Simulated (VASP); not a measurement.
# MoS2 (v_n3.pb) in VASP: single point with PBEsol+D3(BJ)

Aim: the single point of MoS2 (v_n3.pb) with PBEsol+D3(BJ).

Program: VASP 6.6.1. These are calculated values, not measurements. Logs are shortened: lines on timing, memory, paths and dates and some standing lists are left out, and cuts for length are marked.

## (1) The cell of the first run

The cell holds a slab with vacuum, 3 atoms: a = 3.117 Å, b = 3.117 Å, c = 25.081 Å, α = 90.00°, β = 90.00°, γ = 120.00°.

## (2) Single point, PBEsol+D3(BJ)

INCAR

```
PREC = Accurate ; ENCUT = 400
EDIFF = 1E-6 ; ISMEAR = 0
SIGMA = 0.04 ; LREAL = F
LASPH = T ; NELM = 120
ALGO = Normal ; ISIF = 2
LWAVE = F ; LCHARG = F
LDIPOL = T ; IDIPOL = 3
DIPOL = 0.5 0.5 0.641 ; GGA = PS
IVDW = 12 ; NBANDS = 20
GGA_COMPAT = F ; NELMDL = -8
```

KPOINTS

```
Automatic mesh
0
Gamma
  12 12 1
```

POSCAR

```
MoS2
1.0
    3.1168847833      0.0000000000      0.0000000000
   -1.5584423917      2.6993014030      0.0000000000
    0.0000000000      0.0000000000     25.0810450534
S Mo
2 1
Direct
    0.6666666667      0.3333333333      0.5784848016
    0.6666666667      0.3333333333      0.7039812856
    0.0000000000      1.0000000000      0.6415865204
```

Potentials or basis: VASP PAW PBE potentials, release 64 (S, Mo_sv).

On the command line:

```console
$ cat potpaw_PBE.64/S/POTCAR potpaw_PBE.64/Mo_sv/POTCAR > POTCAR
$ mpirun -np 1 vasp_std > vasp.out
```

OUTCAR:

```text
PREC = Accurate
   ENCUT = 400
   EDIFF = 1E-6
   ISMEAR = 0
   LREAL = F
   LASPH = T
   NELM = 120
   ISIF = 2
   GGA = PS
   IVDW = 12
   NELMDL = -8
 IVDW          = 12

 ion  position               nearest neighbor table
   1  0.667  0.333  0.578-   3 2.40   3 2.40   3 2.40
   2  0.667  0.333  0.704-   3 2.38   3 2.38   3 2.38
   3  0.000  0.000  0.642-   2 2.38   2 2.38   2 2.38   1 2.40   1 2.40   1 2.40

  LATTYP: Found a hexagonal cell.
 ALAT       =     3.1168847833
 C/A-ratio  =     8.0468309858

  Lattice vectors:

 A1 = (   3.1168847833,   0.0000000000,   0.0000000000)
 A2 = (  -1.5584423917,   2.6993014030,   0.0000000000)
 A3 = (   0.0000000000,   0.0000000000,  25.0810450534)

Analysis of symmetry for initial positions (statically):
=====================================================================
 Subroutine PRICEL returns:
 Original cell was already a primitive cell.

 Routine SETGRP: Setting up the symmetry group for a
 hexagonal supercell.

 Subroutine GETGRP returns: Found  6 space group operations
 (whereof  6 operations were pure point group operations)
 out of a pool of 24 trial point group operations.

The static configuration has the point symmetry C_3v.

Analysis of symmetry for dynamics (positions and initial velocities):
=====================================================================
 Subroutine PRICEL returns:
 Original cell was already a primitive cell.

 Routine SETGRP: Setting up the symmetry group for a
 hexagonal supercell.

 Subroutine GETGRP returns: Found  6 space group operations
 (whereof  6 operations were pure point group operations)
 out of a pool of 24 trial point group operations.

The dynamic configuration has the point symmetry C_3v.

 Subroutine INISYM returns: Found  6 space group operations
 (whereof  6 operations are pure point group operations),
 and found     1 'primitive' translations

----------------------------------------------------------------------------------------

                                     Primitive cell

  volume of cell :     211.0172

  direct lattice vectors                    reciprocal lattice vectors
     3.116884783  0.000000000  0.000000000     0.320833162  0.185233112  0.000000000
    -1.558442392  2.699301403  0.000000000     0.000000000  0.370466225  0.000000000
     0.000000000  0.000000000 25.081045053     0.000000000  0.000000000  0.039870747

  length of vectors
     3.116884783  3.116884783 25.081045053     0.370466225  0.370466225  0.039870747

  position of ions in fractional coordinates (direct lattice)
     0.666666667  0.333333333  0.578484802
     0.666666667  0.333333333  0.703981286
     0.000000000  0.000000000  0.641586520

  ion indices of the primitive-cell ions
   primitive index   ion index
                 1           1
                 2           2
                 3           3

----------------------------------------------------------------------------------------

 KPOINTS: Automatic mesh

Automatic generation of k-mesh.
 Grid dimensions read from file:
 generate k-points for:   12   12    1

 Generating k-lattice:

  Cartesian coordinates                     Fractional coordinates (reciprocal lattice)
     0.026736097  0.015436093  0.000000000     0.083333333  0.000000000  0.000000000
     0.000000000  0.030872185  0.000000000     0.000000000  0.083333333  0.000000000
     0.000000000  0.000000000  0.039870747     0.000000000  0.000000000  1.000000000

  Length of vectors
     0.030872185  0.030872185  0.039870747

  Shift w.r.t. Gamma in fractional coordinates (k-lattice)
     0.000000000  0.000000000  0.000000000

 Subroutine IBZKPT returns following result:
 ===========================================

 Found     19 irreducible k-points:

 Following reciprocal coordinates:
            Coordinates               Weight
  0.000000  0.000000  0.000000      1.000000
  0.083333  0.000000  0.000000      6.000000
  0.166667  0.000000  0.000000      6.000000
  0.250000  0.000000  0.000000      6.000000
  0.333333  0.000000  0.000000      6.000000
  0.416667  0.000000  0.000000      6.000000
[... 11 lines left out ...]
  0.333333  0.250000  0.000000     12.000000
  0.333333  0.333333  0.000000      2.000000
   k-points           NKPTS =     19   k-points in BZ     NKDIM =     19   number of bands    NBANDS=     20
   number of dos      NEDOS =    301   number of ions     NIONS =      3
   total plane-waves  NPLWV =  67200
   dimension x,y,z NGX =    20 NGY =   20 NGZ =  168
   dimension x,y,z NGXF=    40 NGYF=   40 NGZF=  336
   ions per type =               2   1
   NGX,Y,Z   is equivalent  to a cutoff of  10.67, 10.67, 11.14 a.u.
   NGXF,Y,Z  is equivalent  to a cutoff of  21.33, 21.33, 22.27 a.u.
 SYSTEM =  unknown system
   PREC   = accura    normal or accurate (medium, high low for compatibility)
   ISTART =      0    job   : 0-new  1-cont  2-samecut
   ICHARG =      2    charge: 1-file 2-atom 10-const
   ISPIN  =      1    spin polarized calculation?
   LNONCOLLINEAR =      F non collinear calculations
   LSORBIT =      F    spin-orbit coupling
   LASPH  =      T    aspherical Exc in radial PAW
   ENCUT  =  400.0 eV  29.40 Ry    5.42 a.u.   5.08  5.08 40.90*2*pi/ulx,y,z
   NELM   =    120;   NELMIN=  2; NELMDL= -8     # of ELM steps
   EDIFF  = 0.1E-05   stopping-criterion for ELM
   LREAL  =      F    real-space projection
   EDIFFG = 0.1E-04   stopping-criterion for IOM
   NSW    =      0    number of steps for IOM
   IBRION =     -1    ionic relax: 0-MD 1-quasi-New 2-CG
   NFREE  =      0    steps in history (QN), initial steepest desc. (CG)
   ISIF   =      2    stress and relaxation
   ISYM   =      2    0-nonsym 1-usesym 2-fastsym
   POTIM  = 0.5000    time-step for ionic-motion
   TEBEG  =    0.0;   TEEND  =   0.0 temperature during run
   PSTRESS=    0.0 pullay stress
   NELECT =      26.0000    total number of electrons
   NUPDOWN=      -1.0000    fix difference up-down
   EMIN   =  10.00;   EMAX   =-10.00  energy-range for DOS
   EFERMI =   0.00;   METHOD = LEGACY
   ISMEAR =     0;   SIGMA  =   0.04  broadening in eV -4-tet -1-fermi 0-gaus
   EFERMI_NEDOS =   21; number of points for ismear=-14 and -15
   IALGO  =     38    algorithm
   IMIX   =      4    mixing-type and parameters
     AMIX     =   0.40;   BMIX     =  1.00
     AMIX_MAG =   1.60;   BMIX_MAG =  1.00
  volume/ion in A,a.u.               =      70.34       474.67
  Fermi-wavevector in a.u.,A,eV,Ry     =   0.814629  1.539426  9.029111  0.663621
  Thomas-Fermi vector in A             =   1.924571
   LORBIT       =      0    0 simple, 1 ext, 2 COOP (PROOUT), +10 PAW based schemes
   GGA     = PS    functional components
   LHFCALC =     F    Hartree Fock is set to
   AEXX    =    0.0000 exact exchange contribution
   IVDW    =    12    specifies the selected vdW correction
   LEPSILON=     F    determine dielectric tensor
   LRPA    =     F    only Hartree local field effects (RPA)
 non-spin polarized calculation
 Gauss-broadening in eV      SIGMA  =   0.04
  energy-cutoff  :      400.00
  volume of cell :      211.02
 maximum number of plane-waves:      3867
   NGX = 11   NGY = 11   NGZ = 81

 dipolmoment           0.000000      0.000000     -0.000341 electrons x Angstroem

 number of electron      26.0000004 magnetization

 dipolmoment           0.000000      0.000000      0.000636 electrons x Angstroem

 Free energy of the ion-electron system (eV)
  ---------------------------------------------------
  ext. energy  EPLUGINS =         0.00000000
  ---------------------------------------------------
  free energy    TOTEN  =       -23.41515819 eV

  energy without entropy =      -23.41515819  energy(sigma->0) =      -23.41515819

 E-fermi :  -2.3655     XC(G=0):  -3.1334

 val. band max:       -2.6811812416   @ k =   0.3333   0.3333   0.0000
 cond. band min:      -0.7948641319   @ k =   0.1667   0.1667   0.0000
 fundamental gap:      1.8863171097
 Fermi energy:        -2.3654991579

 k-point     1 :       0.0000    0.0000    0.0000
  band No.  band energies     occupation
      1     -63.3738      2.00000
      2     -37.6036      2.00000
      3     -37.3057      2.00000
      4     -37.3057      2.00000
      5     -16.9661      2.00000
      6     -15.6418      2.00000
[... 12 lines left out ...]
     19       2.9192      0.00000
     20       3.3703      0.00000

 k-point     2 :       0.0833    0.0000    0.0000
  band No.  band energies     occupation
      1     -63.3705      2.00000
      2     -37.5973      2.00000
      3     -37.3377      2.00000
      4     -37.3130      2.00000
      5     -16.8532      2.00000
      6     -15.5936      2.00000
[... 12 lines left out ...]
     19       3.0617      0.00000
     20       3.5306      0.00000

 k-point     3 :       0.1667    0.0000    0.0000
  band No.  band energies     occupation
      1     -63.3614      2.00000
      2     -37.5800      2.00000
      3     -37.4246      2.00000
      4     -37.3326      2.00000
      5     -16.5312      2.00000
      6     -15.4564      2.00000
[... 12 lines left out ...]
     19       3.4778      0.00000
     20       3.9607      0.00000

 k-point     4 :       0.2500    0.0000    0.0000
  band No.  band energies     occupation
      1     -63.3489      2.00000
      2     -37.5563      2.00000
      3     -37.5415      2.00000
      4     -37.3594      2.00000
      5     -16.0514      2.00000
      6     -15.2536      2.00000
[... 314 lines left out ...]
 k-point    18 :       0.3333    0.2500    0.0000
  band No.  band energies     occupation
      1     -63.3192      2.00000
      2     -37.6895      2.00000
      3     -37.5482      2.00000
      4     -37.4998      2.00000
      5     -14.6509      2.00000
      6     -14.6139      2.00000
[... 12 lines left out ...]
     19       5.6163      0.00000
     20       6.6919      0.00000

 k-point    19 :       0.3333    0.3333    0.0000
  band No.  band energies     occupation
      1     -63.3175      2.00000
      2     -37.6540      2.00000
      3     -37.6033      2.00000
      4     -37.4966      2.00000
      5     -14.5888      2.00000
      6     -14.5345      2.00000
[... 12 lines left out ...]
     19       4.8941      0.00000
     20       6.9832      0.00000

------------------------ aborting loop because EDIFF is reached ----------------------------------------

 vacuum level on the upper side and lower side of the slab       (xc-potential included)        -0.001        -0.015

 Edisp (eV)   -0.74891

 E8    (eV) :    -0.4911

  FORCE on cell =-STRESS in cart. coord.  units (eV):
  Direction    XX          YY          ZZ          XY          YZ          ZX
  --------------------------------------------------------------------------------------
  -------------------------------------------------------------------------------------
  Total      -0.29761    -0.29761    -0.70448     0.00000    -0.00000    -0.00000
  in kB      -2.25967    -2.25967    -5.34887     0.00000    -0.00000    -0.00000
  external pressure =       -3.29 kB  Pullay stress =        0.00 kB

 VOLUME and BASIS-vectors are now :
 -----------------------------------------------------------------------------
  energy-cutoff  :      400.00
  volume of cell :      211.02
      direct lattice vectors                 reciprocal lattice vectors
     3.116884783  0.000000000  0.000000000     0.320833162  0.185233112  0.000000000
    -1.558442392  2.699301403  0.000000000     0.000000000  0.370466225  0.000000000
     0.000000000  0.000000000 25.081045053     0.000000000  0.000000000  0.039870747

 POSITION                                       TOTAL-FORCE (eV/Angst)
 -----------------------------------------------------------------------------------
      1.55844      0.89977     14.50900         0.000000      0.000000      0.324809
      1.55844      0.89977     17.65659        -0.000000     -0.000000     -0.046334
      0.00000      0.00000     16.09166         0.000000      0.000000     -0.278474
 -----------------------------------------------------------------------------------
    total drift:                                0.000000     -0.000000     -0.000180

  FREE ENERGIE OF THE ION-ELECTRON SYSTEM (eV)
  ---------------------------------------------------
  free  energy   TOTEN  =       -24.1640659652 eV

  energy  without entropy=      -24.1640659652  energy(sigma->0) =      -24.16406597

 vacuum level on the upper side and lower side of the slab         3.207         3.194
```

Wall time 81 s (1 thread of Intel Xeon 6975P-C, shared host); peak memory 0.27 GiB.

Results:

- Free energy: -24.1641 eV
- Largest force: 0.325 eV/Å
- Band gap on the k mesh: 1.89 eV, indirect (least direct gap 1.92 eV)
- Dispersion energy per atom: -0.250 eV

Forces in eV/Å, atoms in the order of the input:
```
S    0.000  0.000  0.325
S    0.000  0.000 -0.046
Mo   0.000  0.000 -0.278
```

Caveat: the PAW data sets were made with another functional, which shifts forces and pressure a little.
